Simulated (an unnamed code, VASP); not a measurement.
## TiC: VASP beside the unnamed code

```xyz
2
Lattice="0.0000 2.1640 2.1640 2.1640 0.0000 2.1640 2.1640 2.1640 0.0000" Properties=species:S:1:pos:R:3 pbc="T T T"
Ti    0.0000    0.0000    0.1000
C     2.1640    2.1640    2.1640
```

Change from the starting cell: all Ti atoms moved -0.100 Å, as atom 1 towards its neighbour atom 2 (C) at 2.164 Å.

Alike in both runs: task single point; functional PBEsol; k mesh 18 × 18 × 18; occupations gaussian, width 0.15 eV; no spin polarisation.

```csv
,VASP,unnamed code
version,VASP 6.6.1,unnamed code
potentials or method,"VASP PAW PBE potentials, release 64 (Ti_sv, C)","scalar-relativistic, plane waves, PAW"
plane-wave cutoff (eV),520,420
valence electrons in the cell,16,16
```

VASP gave:

* gap on the k mesh at the Fermi level (eV): none
* pressure (GPa): -4.7
* traceless stress, the component that is largest in VASP (GPa): 1.84
* rms of the force components (eV/Å): 0.528

Question: Estimate the unnamed code's values.

Answer: gap on the k mesh at the Fermi level (eV): none; pressure (GPa): -5.0; traceless stress, the component that is largest in VASP (GPa): 1.82; rms of the force components (eV/Å): 0.526.

VASP's potentials were made for PBE, not for PBEsol. Atom by atom the forces differ by 0.001 eV/Å (rms over components). A gap of «none» marks a metal or a gap that the smearing closes.

Time and hardware:

|  | VASP | unnamed code |
| --- | --- | --- |
| wall time | not given | 23 s |
| run on | 1 core | 1 thread |
| processor | AMD EPYC 7R13 (Zen 3) | Intel Xeon at 2.5 GHz (Skylake/Cascade Lake) |
| launch command | `mpirun -np 1 vasp_std > vasp.out` | `dft run input.yaml --threads 1 --pin off --max-ram 2560MiB --backend cpu --events-out ev --progress --plain --runs-dir out` |

Each time is that of a single run on a host shared with other jobs, which can slow it. A run may also have computed things that aren't shown. The unnamed code was a development build.
